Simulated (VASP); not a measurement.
# Al (P-1) in VASP: settings compared, part 3 of 3

VASP 6.6.1. Earlier steps stand in the parts before.

## 6. Relaxation of cell and atoms, PBE+D3(BJ)

Contents of INCAR:

```
PREC = Accurate
ENCUT = 600
EDIFF = 1E-7
ISMEAR = -1
SIGMA = 0.05
LREAL = F
LASPH = T
NELM = 80
ALGO = Normal
ISIF = 3
LWAVE = F
LCHARG = F
GGA = PE
IVDW = 12
IBRION = 2
NSW = 60
EDIFFG = -0.01
```

Contents of KPOINTS:

```
Automatic mesh
0
Gamma
  11 12 12
```

Contents of POSCAR:

```
Al
1.0
   -1.5759003900      1.6569236100      1.6579838500
    1.4794763400     -1.5976414500      1.5022776300
    1.6144548200      1.6361958800     -1.5987016800
Al
1
Direct
    0.0000000000      0.0000000000      0.0000000000
```

Potentials or basis: VASP PAW PBE potentials, release 64 (Al).

The run is started by

```
> cat potpaw_PBE.64/Al/POTCAR > POTCAR
> mpirun -np 1 vasp_std > vasp.out
```

OUTCAR:

```text
PREC = Accurate
   ENCUT = 600
   EDIFF = 1E-7
   ISMEAR = -1
   LREAL = F
   LASPH = T
   NELM = 80
   ISIF = 3
   GGA = PE
   IVDW = 12
   IBRION = 2
   NSW = 60
   EDIFFG = -0.01
 IVDW          = 12

 ion  position               nearest neighbor table
   1  0.000  0.000  0.000-

  LATTYP: Found a triclinic cell.
 ALAT       =     2.6454010133
 B/A-ratio  =     1.6944159200
 C/A-ratio  =     1.0676998823
 COS(alpha) =     0.0003266186
 COS(beta)  =     0.3329699808
 COS(gamma) =     0.8117332543

  Lattice vectors:

 A1 = (   1.4794763400,  -1.5976414500,   1.5022776300)
 A2 = (  -0.1349784800,  -3.2338373300,   3.1009793100)
 A3 = (   1.5759003900,  -1.6569236100,  -1.6579838500)

Analysis of symmetry for initial positions (statically):
=====================================================================
 Subroutine PRICEL returns:
 Original cell was already a primitive cell.

 Routine SETGRP: Setting up the symmetry group for a
 triclinic supercell.

 Subroutine GETGRP returns: Found  2 space group operations
 (whereof  2 operations were pure point group operations)
 out of a pool of  2 trial point group operations.

The static configuration has the point symmetry S_2 .

[... 155 lines left out ...]
  ---------------------------------------------------
  free energy    TOTEN  =        -3.63140953 eV

  energy without entropy =       -3.62784373  energy(sigma->0) =       -3.62962663

------------------------ aborting loop because EDIFF is reached ----------------------------------------

 Edisp (eV)   -0.34514

 E8    (eV) :    -0.1542
[... 102 lines left out ...]
  FREE ENERGIE OF THE ION-ELECTRON SYSTEM (eV)
  ---------------------------------------------------
  free  energy   TOTEN  =        -3.9894464169 eV

  energy  without entropy=       -3.9861631092  energy(sigma->0) =       -3.98780476

[... ionic steps 4 to 20 ...]

--------------------------------------- Ionic step       21  -------------------------------------------

 number of electron       3.0000000 magnetization

------------------------ aborting loop because EDIFF is reached ----------------------------------------
[... 73 lines left out ...]
--------------------------------------- Ionic step       23  -------------------------------------------

 number of electron       3.0000000 magnetization

 Free energy of the ion-electron system (eV)
  ---------------------------------------------------
  ext. energy  EPLUGINS =         0.00000000
  ---------------------------------------------------
  free energy    TOTEN  =        -3.74604503 eV

  energy without entropy =       -3.74364216  energy(sigma->0) =       -3.74484359

 E-fermi :   8.4317     XC(G=0): -10.3562

 val. band max:        8.4309359692   @ k =   0.4545  -0.4167   0.1667
 cond. band min:       8.4411640223   @ k =   0.1818  -0.1667   0.4167
 fundamental gap:      0.0102280531
 Fermi energy:         8.4317082378

 k-point     1 :       0.0000    0.0000    0.0000
  band No.  band energies     occupation
      1      -2.9757      2.00000
      2      21.1306      0.00000
      3      21.2026      0.00000
      4      21.6692      0.00000
      5      22.8488      0.00000
[... 177 lines left out ...]
 k-point    24 :      -0.4545    0.1667    0.0000
  band No.  band energies     occupation
      1       1.0626      2.00000
      2       9.2254      0.00000
      3      13.5584      0.00000
      4      19.1705      0.00000
      5      21.1662      0.00000

 [... further k-points ...]

------------------------ aborting loop because EDIFF is reached ----------------------------------------

 Edisp (eV)   -0.35203

 E8    (eV) :    -0.1575
[... 24 lines left out ...]
  FREE ENERGIE OF THE ION-ELECTRON SYSTEM (eV)
  ---------------------------------------------------
  free  energy   TOTEN  =        -4.0980792931 eV

  energy  without entropy=       -4.0956764250  energy(sigma->0) =       -4.09687786

 reached required accuracy - stopping structural energy minimisation
```

OSZICAR:

```text
N       E                     dE             d eps       ncg     rms          rms(c)
DAV:   1    -0.118036749927E+01   -0.11804E+01   -0.96124E+02  8050   0.381E+02
DAV:   2    -0.363458812713E+01   -0.24542E+01   -0.22907E+01  9950   0.337E+01
DAV:   3    -0.365609212170E+01   -0.21504E-01   -0.21430E-01 10910   0.376E+00
[... 150 lines left out ...]
       N       E                     dE             d eps       ncg     rms          rms(c)
DAV:   1    -0.374604697654E+01   -0.38289E-03   -0.23831E-04 10745   0.871E-02    0.880E-03
DAV:   2    -0.374604581364E+01    0.11629E-05   -0.16405E-06  9290   0.108E-02    0.442E-03
DAV:   3    -0.374604504238E+01    0.77126E-06   -0.87787E-07 10395   0.484E-03    0.778E-04
DAV:   4    -0.374604502622E+01    0.16160E-07   -0.17913E-08  5000   0.122E-03
  23 F= -.40980793E+01 E0= -.40968779E+01  d E =-.301775E-04
```

Run time: 2.9 min. Hardware: 1 thread of Intel Xeon 6975P-C (Granite Rapids), shared host; peak memory 0.21 GiB.

What came out:

```yaml
Free_energy: -4.0981 eV
Relaxed_volume: 15.79 Å³/atom
Relaxed_cell: a = 2.778 Å, b = 2.827 Å, c = 2.823 Å, α = 120.00°, β = 90.00°, γ = 119.50°
Space_group_after_relaxing_to_0.1_Å: Fm-3m (No. 225)
Energy_gained_by_relaxing: 121.5 meV/atom
Ionic_steps: 23
Pressure_after_relaxing: 0.0 GPa
Band_gap_on_the_k_mesh: zero (an odd number of electrons rules out a gap without spin polarisation)
Dispersion_energy_per_atom: -0.352 eV
```

Step by step:
| step | energy change (eV) | largest force (eV/Å) | pressure (GPa) | volume (Å³) |
| --- | --- | --- | --- | --- |
| 1 | 0.0000 | 0.0000 | 0.99 | 16.08 |
| 2 | -0.0106 | 0.0000 | -0.57 | 16.30 |
| 3 | -0.0129 | 0.0000 | -1.42 | 16.45 |
| 4 | -0.0166 | 0.0000 | 0.00 | 16.14 |
| 5 | -0.0168 | 0.0000 | 0.41 | 16.06 |
| 6 | -0.0234 | 0.0000 | 0.54 | 16.01 |
| 7 | -0.0578 | 0.0000 | 1.11 | 15.83 |
| 8 | -0.1090 | 0.0000 | 2.84 | 15.34 |
| 9 | -0.1057 | 0.0000 | 4.07 | 15.14 |
| 10 | -0.1097 | 0.0000 | 3.27 | 15.26 |
| 11 | -0.1112 | 0.0000 | 2.93 | 15.30 |
| 12 | -0.1116 | 0.0000 | 2.65 | 15.35 |
| 13 | -0.1133 | 0.0000 | 2.24 | 15.41 |
| 14 | -0.1171 | 0.0000 | 1.08 | 15.59 |
| 15 | -0.1198 | 0.0000 | -0.98 | 15.96 |
| 16 | -0.1198 | 0.0000 | -0.79 | 15.93 |
| 17 | -0.1205 | 0.0000 | -0.65 | 15.90 |
| 18 | -0.1213 | 0.0000 | -0.31 | 15.84 |
| 19 | -0.1213 | 0.0000 | -0.24 | 15.83 |
| 20 | -0.1214 | 0.0000 | -0.10 | 15.80 |
| 21 | -0.1215 | 0.0000 | 0.12 | 15.76 |
| 22 | -0.1215 | 0.0000 | 0.06 | 15.78 |
| 23 | -0.1215 | 0.0000 | -0.03 | 15.79 |

Final structure:
```xyz
1
Lattice="-1.3857 1.9676 1.3869 1.4109 -1.9841 1.4369 1.4139 1.9925 -1.4138" Properties=species:S:1:pos:R:3 pbc="T T T"
Al    0.0000    0.0000    0.0000
```

Levels at points of the mesh, in eV from the Fermi level:
```tsv
k point	band 1	band 2	band 3	band 4	band 5
(0.00, 0.00, 0.00)	-11.41	12.70	12.77	13.24	14.42
(0.00, 0.50, 0.00)	-3.16	-1.82	5.42	5.75	6.36
(0.00, 0.00, 0.50)	-4.78	-4.50	11.42	11.70	12.14
(0.00, 0.50, 0.50)	-4.78	-4.52	11.45	11.73	12.14
```

## 7. Relaxation of cell and atoms, PBE+D4

Contents of INCAR:

```
SYSTEM = Al
PREC = Accurate
ENCUT = 600
EDIFF = 1E-6
ISMEAR = -1
SIGMA = 0.05
LREAL = .False.
LASPH = .True.
NELM = 60
ALGO = Fast
ISIF = 3
LWAVE = .False.
LCHARG = .False.
GGA = PE
IVDW = 13
IBRION = 2
NSW = 60
EDIFFG = -0.01
```

Contents of KPOINTS:

```
Automatic mesh
0
Gamma
  11 12 12
  0 0 0
```

POSCAR is that of step 6.

The run is started by

```
> cat potpaw_PBE.64/Al/POTCAR > POTCAR
> mpirun -np 1 vasp_std > vasp.out
```

Run time: 3 min. Hardware: 1 thread of Intel Xeon 6975P-C (Granite Rapids), shared host; peak memory 0.24 GiB.

It converged, with:

| Property | Result |
| --- | --- |
| Free energy | -4.1047 eV |
| Relaxed volume | 15.83 Å³/atom |
| Relaxed cell | a = 2.779 Å, b = 2.829 Å, c = 2.826 Å, α = 119.98°, β = 90.01°, γ = 119.49° |
| Space group after relaxing (to 0.1 Å) | Fm-3m (No. 225) |
| Energy gained by relaxing | 121.3 meV/atom |
| Ionic steps | 27 |
| Pressure after relaxing | 0.0 GPa |
| Band gap on the k mesh | zero (an odd number of electrons rules out a gap without spin polarisation) |
| Dispersion energy per atom | -0.358 eV |

The path:
| step | energy change (eV) | largest force (eV/Å) | pressure (GPa) | volume (Å³) |
| --- | --- | --- | --- | --- |
| 1 | 0.0000 | 0.0000 | 1.20 | 16.08 |
| 2 | -0.0107 | 0.0000 | -0.60 | 16.35 |
| 3 | -0.0126 | 0.0000 | -1.45 | 16.50 |
| 4 | -0.0167 | 0.0000 | -0.14 | 16.21 |
| 5 | -0.0171 | 0.0000 | 0.36 | 16.11 |
| 6 | -0.0239 | 0.0000 | 0.44 | 16.07 |
| 7 | -0.0582 | 0.0000 | 0.89 | 15.92 |
| 8 | -0.1094 | 0.0000 | 2.19 | 15.49 |
| 9 | -0.1071 | 0.0000 | 3.23 | 15.31 |
| 10 | -0.1101 | 0.0000 | 2.56 | 15.41 |
| 11 | -0.1118 | 0.0000 | 2.16 | 15.47 |
| 12 | -0.1121 | 0.0000 | 1.91 | 15.52 |
| 13 | -0.1139 | 0.0000 | 1.48 | 15.58 |
| 14 | -0.1177 | 0.0000 | 0.25 | 15.78 |
| 15 | -0.1182 | 0.0000 | -1.84 | 16.18 |
| 16 | -0.1192 | 0.0000 | -0.93 | 16.00 |
| 17 | -0.1200 | 0.0000 | -0.68 | 15.95 |
| 18 | -0.1207 | 0.0000 | 0.14 | 15.81 |
| 19 | -0.1209 | 0.0000 | -0.14 | 15.85 |
| 20 | -0.1209 | 0.0000 | -0.10 | 15.85 |
| 21 | -0.1211 | 0.0000 | -0.01 | 15.83 |
| 22 | -0.1212 | 0.0000 | 0.17 | 15.80 |
| 23 | -0.1213 | 0.0000 | 0.03 | 15.82 |
| 24 | -0.1213 | 0.0000 | -0.06 | 15.84 |
| 25 | -0.1213 | 0.0000 | -0.07 | 15.84 |
| 26 | -0.1213 | 0.0000 | -0.07 | 15.84 |
| 27 | -0.1213 | 0.0000 | -0.03 | 15.83 |

Final structure:
```yaml
crystal:
  lattice:
    - [-1.38608, 1.96975, 1.38718]
    - [1.41156, -1.98490, 1.43853]
    - [1.41629, 1.99330, -1.41576]
  atoms:
    - { symbol: Al, position: [0.00000, 0.00000, 0.00000] }
```

Levels at points of the mesh, in eV from the Fermi level:
```csv
k point,band 1,band 2,band 3,band 4,band 5
"(0.00, 0.00, 0.00)",-11.39,12.68,12.75,13.23,14.38
"(0.00, 0.50, 0.00)",-3.16,-1.81,5.42,5.74,6.36
"(0.00, 0.00, 0.50)",-4.77,-4.50,11.42,11.68,12.13
"(0.00, 0.50, 0.50)",-4.77,-4.51,11.43,11.70,12.13
```

## 8. Overview

| task | level | cell | k mesh | cutoff (eV) | grid for exact exchange (PRECFOCK) | share of exact exchange | gap on the mesh (eV) | pressure (GPa) | relaxed volume (Å³/atom) |
| --- | --- | --- | --- | --- | --- | --- | --- | --- | --- |
| single point | HF | a = 2.824, b = 2.645, c = 2.800 Å, angles 110.8, 108.3, 109.4°, 1 atom | 6 × 6 × 6 | 520 | Normal | 1 | none | 19.2 | - |
| single point | HF | a = 2.914, b = 2.809, c = 2.902 Å, angles 111.0, 106.0, 111.3°, 1 atom | 6 × 6 × 6 | 520 | Normal | 1 | none | 8.4 | - |
| single point | PBE+D3(BJ) | a = 2.824, b = 2.645, c = 2.800 Å, angles 110.8, 108.3, 109.4°, 1 atom | 11 × 12 × 12 | 520 | - | - | none | 1.0 | - |
| relaxation of cell and atoms | PBE | relaxed from a = 2.824, b = 2.645, c = 2.800 Å, angles 110.8, 108.3, 109.4°, 1 atom | 11 × 12 × 12 | 600 | - | - | none | 0.0 | 16.48 |
| relaxation of cell and atoms | PBE+D3(BJ) | relaxed from a = 2.824, b = 2.645, c = 2.800 Å, angles 110.8, 108.3, 109.4°, 1 atom | 11 × 12 × 12 | 600 | - | - | none | 0.0 | 15.79 |
| relaxation of cell and atoms | PBE+D4 | relaxed from a = 2.824, b = 2.645, c = 2.800 Å, angles 110.8, 108.3, 109.4°, 1 atom | 11 × 12 × 12 | 600 | - | - | none | 0.0 | 15.83 |

Alike in all rows: potentials or basis VASP PAW PBE potentials, release 64 (Al); no spin polarisation; smearing fermi-dirac 0.05 eV.

Caveats: some runs use coarse meshes; the PAW data sets were made with another functional, which shifts forces and pressure a little (at least some runs); three body term missing (at least some runs).

Absolute energies hang on the potentials; compare differences alone.

The gap in the log of VASP goes by the Fermi energy; the results here count the filled bands.